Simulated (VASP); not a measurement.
# NaF (P6_3/mmc) in VASP: notebook

Runs on NaF. Level: r2SCAN. Tasks: single point.

All numbers are computed with VASP 6.6.1; they aren't measurements. Logs are shortened: lines on timing, memory, paths and dates and some standing lists are left out, and cuts for length are marked.

## Step 1: The cell of the first run

Symmetry: P6_3/mmc, No. 194, hexagonal system. Conventional cell: a = 3.868 Å, b = 3.868 Å, c = 4.551 Å, α = 90.00°, β = 90.00°, γ = 120.00°. Within 3.0 Å of Na (site symmetry -6m2) lie 5 F at 2.23 to 2.28 Å. Within 3.0 Å of F (site symmetry -6m2) lie 5 Na at 2.23 to 2.28 Å.

## Step 2: Single point, r2SCAN

The input, POSCAR:

```
NaF
1.0
    3.8680668539      0.0000000000      0.0000000000
   -1.9340334270      3.3498441590      0.0000000000
    0.0000000000      0.0000000000      4.5514116987
Na F
2 2
Direct
    0.3333333333      0.6666666667      0.2500000000
    0.6666666667      0.3333333333      0.7500000000
    0.6666666667      0.3333333333      0.2500000000
    0.3333333333      0.6666666667      0.7500000000
```

The input, INCAR.step1:

```
SYSTEM = NaF
PREC = Accurate
ENCUT = 660
ISMEAR = 0
SIGMA = 0.01
LREAL = .False.
LASPH = .True.
NELM = 120
NBANDS = 22
GGA = PE
ALGO = Normal
EDIFF = 1E-5
LWAVE = .True.
LCHARG = .False.
GGA_COMPAT = .False.
```

The input, INCAR.step2:

```
SYSTEM = NaF
PREC = Accurate
ENCUT = 660
EDIFF = 1E-6
ISMEAR = 0
SIGMA = 0.01
LREAL = .False.
LASPH = .True.
NELM = 120
ALGO = Normal
ISIF = 2
LWAVE = .False.
LCHARG = .True.
METAGGA = R2SCAN
LMIXTAU = .True.
LELF = .True.
LVHAR = .True.
NBANDS = 22
ISTART = 1
GGA_COMPAT = .False.
```

The input, KPOINTS:

```
Automatic mesh
0
Gamma
  6 6 2
  0 0 0
```

Potentials or basis: VASP PAW PBE potentials, release 64 (Na_pv, F).

On the command line:

```console
> cat potpaw_PBE.64/Na_pv/POTCAR potpaw_PBE.64/F/POTCAR > POTCAR
> cp INCAR.step1 INCAR
> mpirun -np 1 vasp_std > vasp.out
> cp INCAR.step2 INCAR
> mpirun -np 1 vasp_std > vasp.out
```

OUTCAR:

```text
SYSTEM = NaF
   PREC = Accurate
   ENCUT = 660
   EDIFF = 1E-6
   ISMEAR = 0
   LREAL = .False.
   LASPH = .True.
   NELM = 120
   ISIF = 2
   METAGGA = R2SCAN
   ISTART = 1

 ion  position               nearest neighbor table
   1  0.333  0.667  0.250-   3 2.23   3 2.23   3 2.23   4 2.28   4 2.28
   2  0.667  0.333  0.750-   4 2.23   4 2.23   4 2.23   3 2.28   3 2.28
   3  0.667  0.333  0.250-   1 2.23   1 2.23   1 2.23   2 2.28   2 2.28
   4  0.333  0.667  0.750-   2 2.23   2 2.23   2 2.23   1 2.28   1 2.28

  LATTYP: Found a hexagonal cell.
 ALAT       =     3.8680668539
 C/A-ratio  =     1.1766631422

  Lattice vectors:

 A1 = (   3.8680668539,   0.0000000000,   0.0000000000)
 A2 = (  -1.9340334270,   3.3498441590,   0.0000000000)
 A3 = (   0.0000000000,   0.0000000000,   4.5514116987)

Analysis of symmetry for initial positions (statically):
=====================================================================
 Subroutine PRICEL returns:
 Original cell was already a primitive cell.

 Routine SETGRP: Setting up the symmetry group for a
 hexagonal supercell.

 Subroutine GETGRP returns: Found 24 space group operations
 (whereof 12 operations were pure point group operations)
 out of a pool of 24 trial point group operations.

The static configuration has the point symmetry D_3d.
 The point group associated with its full space group is D_6h.

Analysis of symmetry for dynamics (positions and initial velocities):
=====================================================================
 Subroutine PRICEL returns:
 Original cell was already a primitive cell.

 Routine SETGRP: Setting up the symmetry group for a
 hexagonal supercell.

 Subroutine GETGRP returns: Found 24 space group operations
 (whereof 12 operations were pure point group operations)
 out of a pool of 24 trial point group operations.

The dynamic configuration has the point symmetry D_3d.
 The point group associated with its full space group is D_6h.

 Subroutine INISYM returns: Found 24 space group operations
 (whereof 12 operations are pure point group operations),
 and found     1 'primitive' translations

----------------------------------------------------------------------------------------

                                     Primitive cell

  volume of cell :      58.9746

  direct lattice vectors                    reciprocal lattice vectors
     3.868066854  0.000000000  0.000000000     0.258527073  0.149260675  0.000000000
    -1.934033427  3.349844159  0.000000000     0.000000000  0.298521350  0.000000000
     0.000000000  0.000000000  4.551411699     0.000000000  0.000000000  0.219712051

  length of vectors
     3.868066854  3.868066854  4.551411699     0.298521350  0.298521350  0.219712051

  position of ions in fractional coordinates (direct lattice)
     0.333333333  0.666666667  0.250000000
     0.666666667  0.333333333  0.750000000
     0.666666667  0.333333333  0.250000000
     0.333333333  0.666666667  0.750000000

  ion indices of the primitive-cell ions
   primitive index   ion index
                 1           1
                 2           2
                 3           3
                 4           4

----------------------------------------------------------------------------------------

 KPOINTS: Automatic mesh

Automatic generation of k-mesh.
 Grid dimensions read from file:
 generate k-points for:    6    6    2

 Generating k-lattice:

  Cartesian coordinates                     Fractional coordinates (reciprocal lattice)
     0.043087845  0.024876779  0.000000000     0.166666667 -0.000000000  0.000000000
     0.000000000  0.049753558  0.000000000     0.000000000  0.166666667  0.000000000
     0.000000000  0.000000000  0.109856026     0.000000000  0.000000000  0.500000000

  Length of vectors
     0.049753558  0.049753558  0.109856026

  Shift w.r.t. Gamma in fractional coordinates (k-lattice)
     0.000000000  0.000000000  0.000000000

 Subroutine IBZKPT returns following result:
 ===========================================

 Found     14 irreducible k-points:

 Following reciprocal coordinates:
            Coordinates               Weight
  0.000000  0.000000  0.000000      1.000000
  0.166667 -0.000000  0.000000      6.000000
  0.333333  0.000000  0.000000      6.000000
  0.500000  0.000000  0.000000      3.000000
  0.166667  0.166667  0.000000      6.000000
  0.333333  0.166667  0.000000     12.000000
  0.333333  0.333333  0.000000      2.000000
  0.000000  0.000000  0.500000      1.000000
  0.166667 -0.000000  0.500000      6.000000
  0.333333  0.000000  0.500000      6.000000
  0.500000  0.000000  0.500000      3.000000
  0.166667  0.166667  0.500000      6.000000
  0.333333  0.166667  0.500000     12.000000
  0.333333  0.333333  0.500000      2.000000
   k-points           NKPTS =     14   k-points in BZ     NKDIM =     14   number of bands    NBANDS=     22
   number of dos      NEDOS =    301   number of ions     NIONS =      4
   total plane-waves  NPLWV =  40960
   dimension x,y,z NGX =    32 NGY =   32 NGZ =   40
   dimension x,y,z NGXF=    64 NGYF=   64 NGZF=   80
   ions per type =               2   2
   NGX,Y,Z   is equivalent  to a cutoff of  13.75, 13.75, 14.61 a.u.
   NGXF,Y,Z  is equivalent  to a cutoff of  27.51, 27.51, 29.22 a.u.
 SYSTEM =  NaF
   PREC   = accura    normal or accurate (medium, high low for compatibility)
   ISTART =      1    job   : 0-new  1-cont  2-samecut
   ICHARG =      0    charge: 1-file 2-atom 10-const
   ISPIN  =      1    spin polarized calculation?
   LNONCOLLINEAR =      F non collinear calculations
   LSORBIT =      F    spin-orbit coupling
   LASPH  =      T    aspherical Exc in radial PAW
   ENCUT  =  660.0 eV  48.51 Ry    6.96 a.u.   8.10  8.10  9.53*2*pi/ulx,y,z
   NELM   =    120;   NELMIN=  2; NELMDL=  0     # of ELM steps
   EDIFF  = 0.1E-05   stopping-criterion for ELM
   LREAL  =      F    real-space projection
   EDIFFG = 0.1E-04   stopping-criterion for IOM
   NSW    =      0    number of steps for IOM
   IBRION =     -1    ionic relax: 0-MD 1-quasi-New 2-CG
   NFREE  =      0    steps in history (QN), initial steepest desc. (CG)
   ISIF   =      2    stress and relaxation
   ISYM   =      2    0-nonsym 1-usesym 2-fastsym
   POTIM  = 0.5000    time-step for ionic-motion
   TEBEG  =    0.0;   TEEND  =   0.0 temperature during run
   PSTRESS=    0.0 pullay stress
   NELECT =      28.0000    total number of electrons
   NUPDOWN=      -1.0000    fix difference up-down
   EMIN   =  10.00;   EMAX   =-10.00  energy-range for DOS
   EFERMI =   0.00;   METHOD = LEGACY
   ISMEAR =     0;   SIGMA  =   0.01  broadening in eV -4-tet -1-fermi 0-gaus
   EFERMI_NEDOS =   21; number of points for ismear=-14 and -15
   IALGO  =     38    algorithm
   IMIX   =      4    mixing-type and parameters
     AMIX     =   0.40;   BMIX     =  1.00
     AMIX_MAG =   1.60;   BMIX_MAG =  1.00
  volume/ion in A,a.u.               =      14.74        99.49
  Fermi-wavevector in a.u.,A,eV,Ry     =   1.277142  2.413449 22.192359  1.631092
  Thomas-Fermi vector in A             =   2.409759
   LORBIT       =      0    0 simple, 1 ext, 2 COOP (PROOUT), +10 PAW based schemes
   METAGGA = R2SCAN    functional components
   LHFCALC =     F    Hartree Fock is set to
   AEXX    =    0.0000 exact exchange contribution
   IVDW    =     0    specifies the selected vdW correction
   LEPSILON=     F    determine dielectric tensor
   LRPA    =     F    only Hartree local field effects (RPA)
 non-spin polarized calculation
 Gauss-broadening in eV      SIGMA  =   0.01
  energy-cutoff  :      660.00
  volume of cell :       58.97
 maximum number of plane-waves:      2286
   NGX = 17   NGY = 17   NGZ = 19

 number of electron      28.0000013 magnetization

 Free energy of the ion-electron system (eV)
  ---------------------------------------------------
  ext. energy  EPLUGINS =         0.00000000
  ---------------------------------------------------
  free energy    TOTEN  =       -24.95096056 eV

  energy without entropy =      -24.95096056  energy(sigma->0) =      -24.95096056

 E-fermi :  -3.2804     XC(G=0):  -8.6997

 val. band max:       -3.4071881338   @ k =   0.0000   0.0000   0.0000
 cond. band min:       2.9458823840   @ k =   0.0000   0.0000   0.0000
 fundamental gap:      6.3530705178
 Fermi energy:        -3.2803923996

 k-point     1 :       0.0000    0.0000    0.0000
  band No.  band energies     occupation
      1     -23.6575      2.00000
      2     -23.4372      2.00000
      3     -23.0575      2.00000
      4     -23.0132      2.00000
      5     -23.0132      2.00000
      6     -22.9654      2.00000
[... 14 lines left out ...]
     21      16.1039      0.00000
     22      16.1039      0.00000

 k-point     2 :       0.1667   -0.0000    0.0000
  band No.  band energies     occupation
      1     -23.7493      2.00000
      2     -23.5936      2.00000
      3     -23.0490      2.00000
      4     -23.0181      2.00000
      5     -22.9649      2.00000
      6     -22.9337      2.00000
[... 14 lines left out ...]
     21      15.0531      0.00000
     22      15.1034      0.00000

 k-point     3 :       0.3333    0.0000    0.0000
  band No.  band energies     occupation
      1     -23.8771      2.00000
      2     -23.7950      2.00000
      3     -23.0274      2.00000
      4     -23.0271      2.00000
      5     -22.9645      2.00000
      6     -22.9521      2.00000
[... 14 lines left out ...]
     21      13.7330      0.00000
     22      14.0863      0.00000
[... 226 lines left out ...]
 k-point    13 :       0.3333    0.1667    0.5000
  band No.  band energies     occupation
      1     -24.0808      2.00000
      2     -24.0808      2.00000
      3     -23.0026      2.00000
      4     -23.0026      2.00000
      5     -22.9392      2.00000
      6     -22.9392      2.00000
[... 14 lines left out ...]
     21      16.4740      0.00000
     22      16.4740      0.00000

 k-point    14 :       0.3333    0.3333    0.5000
  band No.  band energies     occupation
      1     -24.1031      2.00000
      2     -24.1031      2.00000
      3     -23.0085      2.00000
      4     -23.0085      2.00000
      5     -22.9349      2.00000
      6     -22.9349      2.00000
[... 14 lines left out ...]
     21      17.4661      0.00000
     22      17.4661      0.00000

------------------------ aborting loop because EDIFF is reached ----------------------------------------

  FORCE on cell =-STRESS in cart. coord.  units (eV):
  Direction    XX          YY          ZZ          XY          YZ          ZX
  --------------------------------------------------------------------------------------
  -------------------------------------------------------------------------------------
  Total       -0.2437697     -0.2437697     -0.2562881      0.0000000      0.0000000     -0.0000000
  in kB       -6.6225568     -6.6225568     -6.9626462      0.0000000      0.0000000     -0.0000000
  external PRESSURE =      -6.7359199 kB  Pullay stress =       0.0000000 kB

 VOLUME and BASIS-vectors are now :
 -----------------------------------------------------------------------------
  energy-cutoff  :      660.00
  volume of cell :       58.97
      direct lattice vectors                 reciprocal lattice vectors
     3.868066854  0.000000000  0.000000000     0.258527073  0.149260675  0.000000000
    -1.934033427  3.349844159  0.000000000     0.000000000  0.298521350  0.000000000
     0.000000000  0.000000000  4.551411699     0.000000000  0.000000000  0.219712051

 POSITION                                       TOTAL-FORCE (eV/Angst)
 -----------------------------------------------------------------------------------
     -0.00000      2.23323      1.13785         0.000000      0.000000     -0.000000
      1.93403      1.11661      3.41356        -0.000000     -0.000000     -0.000000
      1.93403      1.11661      1.13785         0.000000     -0.000000      0.000000
     -0.00000      2.23323      3.41356        -0.000000      0.000000      0.000000
 -----------------------------------------------------------------------------------
    total drift:                               -0.000000      0.000000     -0.000000

  FREE ENERGIE OF THE ION-ELECTRON SYSTEM (eV)
  ---------------------------------------------------
  free  energy   TOTEN  =       -24.9509605623 eV

  energy  without entropy=      -24.9509605623  energy(sigma->0) =      -24.95096056
```

Wall time 34 s (1 thread of Intel Xeon 6975P-C (Granite Rapids), shared host); peak memory 0.2 GiB.

What came out:

- Free energy: -24.9510 eV
- Pressure: -0.7 GPa
- Band gap on the k mesh: 6.35 eV

Levels at points of the mesh, in eV from the valence-band top:
```tsv
k point	band 12	band 13	band 14	band 15	band 16	band 17
(0.00, 0.00, 0.00)	-0.31	-0.31	0.00	6.35	13.68	13.83
(0.50, 0.00, 0.00)	-0.60	-0.36	-0.18	9.32	11.45	13.44
(0.00, 0.00, 0.50)	-0.46	-0.46	-0.46	8.65	8.65	17.43
(0.50, 0.00, 0.50)	-0.48	-0.27	-0.27	10.43	10.43	13.51
```

Caveat: the k points lie up to 0.69 Å⁻¹ apart; the PAW data sets were made with another functional, which shifts forces and pressure a little.

## Step 3: Single point, r2SCAN

POSCAR is that of step 2.

The input, INCAR.step1:

```
SYSTEM = NaF
PREC     = Accurate       ! precision mode
ENCUT    = 660            ! plane-wave cutoff, eV
ISMEAR   = 0              ! smearing method
SIGMA    = 0.01           ! smearing width, eV
LREAL    = .FALSE.        ! projectors in reciprocal space
LASPH    = .TRUE.         ! aspherical terms in the spheres
NELM     = 120            ! most SCF steps
NBANDS   = 22             ! bands
GGA      = PE             ! functional
ALGO     = Normal         ! electronic algorithm
EDIFF    = 1E-5           ! SCF threshold, eV
LWAVE    = .TRUE.         ! write WAVECAR
LCHARG   = .FALSE.        ! write CHGCAR
GGA_COMPAT= .FALSE.
```

The input, INCAR.step2:

```
SYSTEM = NaF
PREC     = Accurate       ! precision mode
ENCUT    = 660            ! plane-wave cutoff, eV
EDIFF    = 1E-6           ! SCF threshold, eV
ISMEAR   = 0              ! smearing method
SIGMA    = 0.01           ! smearing width, eV
LREAL    = .FALSE.        ! projectors in reciprocal space
LASPH    = .TRUE.         ! aspherical terms in the spheres
NELM     = 120            ! most SCF steps
ALGO     = Normal         ! electronic algorithm
ISIF     = 2              ! what is computed and relaxed
LWAVE    = .FALSE.        ! write WAVECAR
LCHARG   = .FALSE.        ! write CHGCAR
METAGGA  = R2SCAN         ! meta-GGA
LMIXTAU  = .TRUE.       
NBANDS   = 22             ! bands
ISTART   = 1            
GGA_COMPAT= .FALSE.
```

The input, KPOINTS:

```
Automatic mesh
0
G
  6 6 4
  0 0 0
```

Potentials or basis: VASP PAW PBE potentials, release 64 (Na_pv, F).

On the command line:

```console
> cat potpaw_PBE.64/Na_pv/POTCAR potpaw_PBE.64/F/POTCAR > POTCAR
> cp INCAR.step1 INCAR
> mpirun -np 1 vasp_std > vasp.out
> cp INCAR.step2 INCAR
> mpirun -np 1 vasp_std > vasp.out
```

Wall time 44 s (1 thread of Intel Xeon 6975P-C (Granite Rapids), shared host); peak memory 0.21 GiB.

The run converged. Its results:

- Free energy: -24.9529 eV
- Pressure: -0.7 GPa
- Band gap on the k mesh: 6.35 eV

Stress tensor (GPa, compression positive):
```
-0.69  0.00  0.00
 0.00 -0.69  0.00
 0.00  0.00 -0.77
```

Levels at points of the mesh, in eV from the valence-band top:
| k point | band 12 | band 13 | band 14 | band 15 | band 16 | band 17 |
| --- | --- | --- | --- | --- | --- | --- |
| (0.00, 0.00, 0.00) | -0.31 | -0.31 | 0.00 | 6.35 | 13.68 | 13.83 |
| (0.50, 0.00, 0.00) | -0.60 | -0.36 | -0.18 | 9.32 | 11.45 | 13.44 |
| (0.00, 0.00, 0.50) | -0.46 | -0.46 | -0.46 | 8.65 | 8.65 | 17.44 |
| (0.50, 0.00, 0.50) | -0.48 | -0.27 | -0.27 | 10.44 | 10.44 | 13.51 |

Caveat: the PAW data sets were made with another functional, which shifts forces and pressure a little.
